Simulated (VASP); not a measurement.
Set up this calculation in VASP 6.6.1, as the native input.

```
Task                   : dielectric tensor
Functional             : PBE
Potentials or basis    : VASP PAW PBE potentials, release 64 (N)
Cutoff                 : 520 eV
k mesh                 : 6 × 6 × 4
Occupations            : gaussian, width 0.01 eV
Spin                   : no spin polarisation
Dipole correction      : no
Further INCAR settings : ALGO = Normal; EDIFF = 1e-08
```

The structure of N lies in POSCAR:

```
N
1.0
    3.5792591437      0.0000000000      0.0000000000
   -1.7896295718      3.0997293451      0.0000000000
    0.0000000000      0.0000000000      7.6409876717
N
4
Direct
    0.3333333333      0.6666666667      0.3215760822
    0.3333333333      0.6666666667      0.1784239178
    0.6666666667      0.3333333333      0.8215760822
    0.6666666667      0.3333333333      0.6784239178
```

One way to write it, as run:

INCAR

```
SYSTEM = N
  ALGO = Normal
  EDIFF = 1E-8
  ENCUT = 520
  GGA = PE
  ISIF = 2
  ISMEAR = 0
  LASPH = .True.
  LCHARG = .False.
  LEPSILON = .True.
  LREAL = .False.
  LWAVE = .False.
  NELM = 60
  PREC = Accurate
  SIGMA = 0.01
```

KPOINTS

```
k-points
0
Gamma
  6 6 4
  0 0 0
```

Potentials or basis: VASP PAW PBE potentials, release 64 (N).

Run with:

```bash
$ cat potpaw_PBE.64/N/POTCAR > POTCAR
$ mpirun -np 1 vasp_std > vasp.out
```

Results of the run:

| Quantity | Value |
| --- | --- |
| Band gap on the k mesh | 7.03 eV (least direct gap 7.08 eV) |
| Electronic dielectric tensor (diagonal) | 1.55, 1.55, 1.79 |
| Born charges (mean of the diagonal) | N +0.00 e |

Caveat: the standard files for N, O and F lose accuracy on very short bonds.

Wall time 110 s on 1 thread of Intel(R) Xeon(R) 6975P-C (Granite Rapids), with other jobs on the host, peak memory 0.27 GiB.
